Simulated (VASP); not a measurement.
A run of VASP 6.6.1:

INCAR

```
SYSTEM = CaMg
  PREC = Accurate
  ENCUT = 600
  EDIFF = 1E-6
  ISMEAR = 1
  SIGMA = 0.2
  LREAL = .False.
  LASPH = .True.
  NELM = 120
  ALGO = Normal
  ISIF = 2
  LWAVE = .False.
  LCHARG = .False.
  GGA = PS
  NBANDS = 13
  GGA_COMPAT = .False.
```

File KPOINTS:

```
Automatic mesh
0
Gamma
  5 5 5
  0 0 0
```

POSCAR

```
CaMg
1.0
    4.0065600000      0.0441200000     -0.0402600000
    0.0441200000      3.9178600000     -0.0219600000
   -0.0386100000     -0.0210500000      3.7989600000
Ca Mg
1 1
Direct
    0.0271100000      0.0142100000      0.4702100000
    0.4972800000      0.5192200000      0.9910200000
```

Potentials or basis: VASP PAW PBE potentials, release 64 (Ca_sv, Mg).

Run with:

```bash
$ cat potpaw_PBE.64/Ca_sv/POTCAR potpaw_PBE.64/Mg/POTCAR > POTCAR
$ mpirun -np 1 vasp_std > vasp.out
```

Hardware: 1 thread of Intel Xeon 8481C (shared host).

How long does it take, and how much memory?

It took 49 s on 1 thread of Intel Xeon 8481C, on a shared host, peak memory 0.22 GiB. Counts: scf iterations 11, k points 63.
